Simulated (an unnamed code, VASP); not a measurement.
**Two plane-wave programs on BaCaS2**

```xyz
4
Lattice="4.2900 0.0000 0.0000 0.0000 4.2900 0.0000 0.0000 0.0000 6.0568" Properties=species:S:1:pos:R:3 pbc="T T T"
Ca    0.0000    0.0000    0.0000
S     0.0000    0.0000    3.0284
S     2.1450    2.1450    0.0000
Ba    2.1450    2.1450    3.0284
```

Alike in both runs: task single point; functional r2SCAN; k mesh 6 × 6 × 4; no spin polarisation.

|  | VASP | unnamed code |
| --- | --- | --- |
| version | VASP 6.6.1 | unnamed code |
| potentials or method | VASP PAW PBE potentials, release 64 (Ca_sv, S, Ba_sv) | plane waves, PAW |
| plane-wave cutoff (eV) | 520 | 500 |
| occupations | gaussian, width 0.01 eV | fixed |
| valence electrons in the cell | 32 | 32 |

|  | VASP | unnamed code | unnamed code less VASP |
| --- | --- | --- | --- |
| gap on the k mesh at the Fermi level (eV) | 2.46 | 2.54 | +0.080 |
| pressure (GPa) | 2.3 | 1.6 | -0.62 |

VASP's potentials were made for PBE, not for r2SCAN.

Spin-orbit coupling is off throughout.

Time and hardware:

- unnamed code: 5.2 s of wall time on 2 threads of an Arm Neoverse V2, started by `dft run input.yaml --threads 2 --pin off --max-ram 2764MiB --backend cpu --events-out ev --progress --plain --runs-dir out`.

Each run was timed once on a host shared with other jobs, which can slow it. A time includes anything else that the run computed. The unnamed code was a development build.
